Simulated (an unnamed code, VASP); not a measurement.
# Two plane-wave programs on W2Se

```
W Se
1.0
     0.00000    3.04509    3.04509
     3.04509    0.00000    3.04509
     3.04509    3.04509    0.00000
W Se
2 1
Direct
  0.75000 0.75000 0.75000
  0.50000 0.50000 0.50000
  0.00000 0.00000 0.00000
```

Change from the starting cell: species swapped into the Cu2Se type (F-43m, No. 216).

Alike in both runs: functional PBE; k mesh 6 × 6 × 6; occupations gaussian, width 0.2 eV; no spin polarisation.

The unnamed code relaxed the structure, and its values are those at the end. VASP's run is a single point on that final structure, the one shown.

```csv
,VASP,unnamed code
version,VASP 6.6.1,unnamed code
potentials or method,"VASP PAW PBE potentials, release 64 (W_sv, Se)","scalar-relativistic, plane waves, PAW"
plane-wave cutoff (eV),500,420
valence electrons in the cell,34,44
```

```tsv
	VASP	unnamed code	unnamed code less VASP
gap on the k mesh at the Fermi level (eV)	none	none	-
pressure (GPa)	-0.2	-0.5	-0.38
```

A gap of «none» marks a metal or a gap that the smearing closes. VASP's potentials hold 34 valence electrons a cell and the unnamed code's 44, so a difference there can come from the potentials and not from the codes.

Neither program's run includes spin-orbit coupling.

How long it took:

- unnamed code: 18 s of wall time on 1 thread of an Intel Xeon at 2.7 GHz, started by `dft run input.yaml --threads 1 --pin off --max-ram 2560MiB --backend cpu --events-out ev --progress --plain --runs-dir out`.

Each time is that of a single run on a shared host, so it is rough. The unnamed code's time covers its whole relaxation, of 4 steps. The unnamed code was a development build.
